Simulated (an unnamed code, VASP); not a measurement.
Two plane-wave programs on HfO2

Contents of INCAR:

```
  PREC = Accurate
  ENCUT = 520
  EDIFF = 1E-6
  ISMEAR = -1
  SIGMA = 0.02
  LREAL = F
  LASPH = T
  NELM = 60
  ALGO = Normal
  ISIF = 2
  LWAVE = F
  LCHARG = T
  GGA = PE
  LELF = T
  LVHAR = T
  NBANDS = 56
```

Contents of KPOINTS:

```
Automatic mesh
0
Gamma
  6 6 6
```

POSCAR

```
HfO2
1.0
    5.2672807987      0.0000000000      0.0046371300
    0.0000000000      5.3368501517      0.0000000000
   -0.9009311049      0.0000000000      5.0885168161
Hf O
4 8
Direct
    0.2741607646      0.4572430123      0.7073767294
    0.7258392354      0.9572430123      0.7926232706
    0.7258392354      0.5427569877      0.2926232706
    0.2741607646      0.0427569877      0.2073767294
    0.4548992943      0.7418720274      0.9803972991
    0.5451007057      0.2418720274      0.5196027009
    0.5451007057      0.2581279726      0.0196027009
    0.4548992943      0.7581279726      0.4803972991
    0.0716911409      0.3431833823      0.3336112693
    0.9283088591      0.8431833823      0.1663887307
    0.9283088591      0.6568166177      0.6663887307
    0.0716911409      0.1568166177      0.8336112693
```

Input for the unnamed code:

```yaml
crystal:
  lattice:
    - [5.2672807987, 0.0, 0.00463713]
    - [0.0, 5.3368501517, 0.0]
    - [-0.9009311049, 0.0, 5.0885168161]
  atoms:
    - { symbol: Hf, position: [0.2741607646, 0.4572430123, 0.7073767294] }
    - { symbol: Hf, position: [0.7258392354, 0.9572430123, 0.7926232706] }
    - { symbol: Hf, position: [0.7258392354, 0.5427569877, 0.2926232706] }
    - { symbol: Hf, position: [0.2741607646, 0.0427569877, 0.2073767294] }
    - { symbol: O, position: [0.4548992943, 0.7418720274, 0.9803972991] }
    - { symbol: O, position: [0.5451007057, 0.2418720274, 0.5196027009] }
    - { symbol: O, position: [0.5451007057, 0.2581279726, 0.0196027009] }
    - { symbol: O, position: [0.4548992943, 0.7581279726, 0.4803972991] }
    - { symbol: O, position: [0.0716911409, 0.3431833823, 0.3336112693] }
    - { symbol: O, position: [0.9283088591, 0.8431833823, 0.1663887307] }
    - { symbol: O, position: [0.9283088591, 0.6568166177, 0.6663887307] }
    - { symbol: O, position: [0.0716911409, 0.1568166177, 0.8336112693] }
kpoints:
  mp_grid: { grid: [6, 6, 6] }
  band_path:
    path:
      - [0.0, 0.0, 0.0]
      - [0.0, 0.5, 0.0]
      - [0.0, 0.5, 0.5]
      - [0.0, 0.0, 0.5]
      - [-0.5, 0.0, 0.5]
      - [-0.5, 0.5, 0.5]
      - [-0.5, 0.5, 0.0]
      - [-0.5, 0.0, 0.0]
    npoints: 1
hamiltonian:
  xc: pbe
scf:
  occupations: { method: fermi_dirac, width: 0.02 }
  n_extra_bands: 7
output:
  forces: true
  stress: true
  eigenvalues: true
```

Change from the starting cell: epitaxial_xy strain +3.0%.

Alike in both runs: task single point; functional PBE; k mesh 6 × 6 × 6; occupations fermi-dirac, width 0.02 eV; no spin polarisation.

|  | VASP | unnamed code |
| --- | --- | --- |
| version | VASP 6.6.1 | unnamed code |
| potentials or method | VASP PAW PBE potentials, release 64 (Hf_pv, O) | plane waves, PAW |
| plane-wave cutoff (eV) | 520 | 420 |
| valence electrons in the cell | 88 | 152 |

The unnamed code gave:

| Quantity | Value |
| --- | --- |
| gap on the k mesh at the Fermi level (eV) | 4.02 |
| pressure (GPa) | -2.7 |
| traceless stress, the component that is largest in VASP (GPa) | 7.68 |
| rms of the force components (eV/Å) | 0.041 |

Question: Estimate VASP's values.

Answer: gap on the k mesh at the Fermi level (eV): 3.98; pressure (GPa): -5.7; traceless stress, the component that is largest in VASP (GPa): 7.79; rms of the force components (eV/Å): 0.014.

Atom by atom the forces differ by 0.037 eV/Å (rms over components). With one functional, cell and mesh, what is left measures potentials, basis and numerics. VASP's potentials hold 88 valence electrons a cell and the unnamed code's 152, so a difference there can come from the potentials and not from the codes.

Spin-orbit coupling is off throughout.

Run times:

|  | unnamed code | VASP |
| --- | --- | --- |
| wall time | 9 s | not given |
| run on | 2 threads | 1 core |
| processor | AMD EPYC 7R13 (Zen 3) | Intel Xeon Platinum 8488C (Sapphire Rapids) |
| GPUs | 1 NVIDIA H100 GPU | none |
| launch command | not recorded | `mpirun -np 1 vasp_std > vasp.out` |

Each run was timed once on a shared host, so it is rough. A time includes anything else that the run computed. The unnamed code was a development build. These times show the scale of the cost.
